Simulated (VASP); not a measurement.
## Cs: relaxation of cell and atoms with revPBE

The system is Cs.

```
CELL_PARAMETERS angstrom
9.59584 0.00000 0.00000
0.00000 9.59584 0.00000
0.00000 0.00000 9.59584
ATOMIC_POSITIONS crystal
Cs 0.00000 0.00000 0.00000
Cs 0.50000 0.50000 0.50000
Cs 0.25000 0.00000 0.50000
Cs 0.75000 0.00000 0.50000
Cs 0.50000 0.25000 0.00000
Cs 0.50000 0.75000 0.00000
Cs 0.00000 0.50000 0.25000
Cs 0.00000 0.50000 0.75000
```

```yaml
Program: VASP 6.6.1
Task: relaxation of cell and atoms
Functional: revPBE
Potentials_or_basis: VASP PAW PBE potentials, release 64 (Cs_sv)
Cutoff: 600 eV
k_mesh: 3 × 3 × 3
Occupations: fermi-dirac, width 0.1 eV
Spin: no spin polarisation
Dipole_correction: no
Further_INCAR_settings: ALGO = Normal; EDIFF = 1e-07; IBRION = 2; EDIFFG = -0.01; NSW = 80; ISIF = 3
```

| Item | Value |
| --- | --- |
| Relaxed volume | 129.99 Å³/atom |
| Relaxed cell | a = 10.131 Å, b = 10.131 Å, c = 10.131 Å, α = 90.00°, β = 90.00°, γ = 90.00° |
| Space group after relaxing (to 0.1 Å) | Pm-3n (No. 223) |
| Energy gained by relaxing | 19.5 meV/atom |
| Ionic steps | 4 |
| Pressure after relaxing | 0.0 GPa |
| Band gap on the k mesh | zero (bands 36 and 37 overlap by 0.02 eV) |

Step by step:
| step | energy change (eV) | largest force (eV/Å) | pressure (GPa) | volume (Å³) |
| --- | --- | --- | --- | --- |
| 1 | 0.0000 | 0.0000 | 0.35 | 883.59 |
| 2 | -0.0605 | 0.0000 | 0.26 | 915.17 |
| 3 | -0.1516 | 0.0000 | 0.05 | 1014.41 |
| 4 | -0.1558 | 0.0000 | 0.01 | 1039.93 |

Final structure:
```xyz
8
Lattice="10.1314 0.0000 0.0000 0.0000 10.1314 0.0000 0.0000 0.0000 10.1314" Properties=species:S:1:pos:R:3 pbc="T T T"
Cs   10.1314   10.1314    0.0000
Cs    5.0657    5.0657    5.0657
Cs    2.5328    0.0000    5.0657
Cs    7.5985   10.1314    5.0657
Cs    5.0657    2.5328   10.1314
Cs    5.0657    7.5985    0.0000
Cs   10.1314    5.0657    2.5328
Cs    0.0000    5.0657    7.5985
```

Levels at points of the mesh, in eV from the Fermi level:
| k point | band 32 | band 33 | band 34 | band 35 | band 36 | band 37 | band 38 | band 39 | band 40 | band 41 |
| --- | --- | --- | --- | --- | --- | --- | --- | --- | --- | --- |
| (0.00, 0.00, 0.00) | -10.76 | -1.56 | -0.11 | -0.11 | -0.07 | 0.22 | 0.22 | 0.22 | 0.91 | 0.91 |

Wall time 5.8 min on 1 thread of AMD EPYC 9R45 96-Core Processor (Zen 5), on a shared host, peak memory 0.96 GiB.

Caveat: the volume moved by over 15 % at a fixed basis, so the end points are rough; the PAW data sets were made with another functional, which shifts forces and pressure a little; spin-orbit coupling is left out, which moves the levels of the heavy elements.
